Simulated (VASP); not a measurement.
A run of VASP 6.6.1 is set up as follows.

INCAR

```
SYSTEM = AlO3
ALGO     = Normal         ! electronic algorithm
EDIFF    = 1E-7           ! SCF threshold, eV
ENCUT    = 520            ! plane-wave cutoff, eV
GGA      = PE             ! functional
ISIF     = 2              ! what is computed and relaxed
ISMEAR   = 1              ! smearing method
IVDW     = 12             ! dispersion correction
LASPH    = .TRUE.         ! aspherical terms in the spheres
LCHARG   = .FALSE.        ! write CHGCAR
LREAL    = Auto         
LWAVE    = .FALSE.        ! write WAVECAR
NBANDS   = 56             ! bands
NELM     = 100            ! most SCF steps
PREC     = Accurate       ! precision mode
SIGMA    = 0.15           ! smearing width, eV
```

KPOINTS

```
k-points
0
G
  3 3 4
  0 0 0
```

The input POSCAR:

```
AlO3
1.0
    5.4695350000      0.1149690000     -0.1945180000
    0.1216160000      6.1706080000      0.1592140000
   -0.1285230000      0.0994470000      3.6160860000
O Al
12 4
Direct
   -0.0070009704      0.2174839073      0.9938958040
    0.4779497421      0.6766573673      0.3933475315
    0.5219057303      0.2822825262      0.5664646053
    1.0440566238      0.7918666204      0.1360760099
    0.2670335405     -0.0390868101      0.4874436055
    0.3529121456      1.0032205514      0.8621103060
    0.6218107630      0.5342399260      0.1093333816
    0.8096785404      0.5556190019      0.6580088877
    0.8112036645      1.0055844918      0.5448129788
    0.6614346740     -0.0078619454      0.1442929404
    0.2225721698      0.5044764686      0.9479679346
    0.1571878707      0.4829328338      0.2992454278
    0.3093861253      0.2449020215      0.0505376089
    0.1252700644      0.7457044046      0.6584236938
    0.8637727982      0.2735062058      0.4836276958
    0.6724667142      0.7625363023      0.8841751622
```

Potentials or basis: VASP PAW PBE potentials, release 64 (O, Al).

Launch:

```console
$ cat potpaw_PBE.64/O/POTCAR potpaw_PBE.64/Al/POTCAR > POTCAR
$ mpirun -np 1 vasp_std > vasp.out
```

(1) What does it give for the pressure?

(2) Predict the largest force.

## Answers

(1) 42.7 GPa.

(2) 5.022 eV/Å.

Caveat: the k points lie up to 0.44 Å⁻¹ apart; pairwise dispersion overbinds metals, which lowers pressure and volume; forces of over 1 eV/Å act on the atoms, so gaps and moduli don't describe the material at rest.

The PBE+D3(BJ) single point behind this (16 atoms in its input) took 4.6 min of wall time on one MPI rank of Intel Xeon Platinum 8488C (Sapphire Rapids). The host was shared with other jobs.
